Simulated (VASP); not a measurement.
## YbB2: single point with r2SCAN

Crystal: YbB2.

```xyz
3
Lattice="3.2196 0.0000 0.0000 -1.6098 2.7883 0.0000 0.0000 0.0000 3.6963" Properties=species:S:1:pos:R:3 pbc="T T T"
Yb    0.0000    0.0000    0.0000
B    -0.0002    1.8589    1.8481
B     1.6096    0.9293    1.8481
```

```json
{
 "Program": "VASP 6.6.1",
 "Task": "single point",
 "Functional": "r2SCAN",
 "Potentials or basis": "VASP PAW PBE potentials, release 64 (Yb, B)",
 "Cutoff": "520 eV",
 "k mesh": "6 × 6 × 5",
 "Occupations": "fermi-dirac, width 0.1 eV",
 "Spin": "no spin polarisation",
 "Dipole correction": "no",
 "Further INCAR settings": "ALGO = Normal; EDIFF = 1e-07; NBANDS = 22; ISYM = 0"
}
```

| Property | Result |
| --- | --- |
| Pressure | 7.3 GPa |
| Band gap on the k mesh | zero (bands 15 and 16 overlap by 1.26 eV) |

Stress tensor (GPa, compression positive):
```
 4.65  0.00  0.00
 0.00  4.64  0.00
 0.00  0.00 12.73
```

Levels at points of the mesh, in eV from the Fermi level:
```tsv
k point	band 13	band 14	band 15	band 16	band 17	band 18
(0.00, 0.00, 0.00)	-0.55	-0.49	-0.02	0.08	6.59	7.12
(0.50, 0.00, 0.00)	-0.43	-0.40	-0.04	0.10	3.93	6.24
(0.00, 0.50, 0.00)	-0.43	-0.40	-0.04	0.10	3.93	6.24
(0.50, 0.50, 0.00)	-0.43	-0.40	-0.04	0.10	3.93	6.24
```

It took 4.6 min on 1 thread of AMD EPYC 9R45 96-Core Processor (Zen 5) (shared host), peak memory 0.18 GiB.

Caveat: the k points lie up to 0.38 Å⁻¹ apart, too coarse for converged energies and pressures of a metal; the PAW data sets were made with another functional, which shifts forces and pressure a little; spin-orbit coupling is left out, which moves the levels of the heavy elements. Spin polarisation is off, so any magnetic state and its effect on volume and gap are missing.
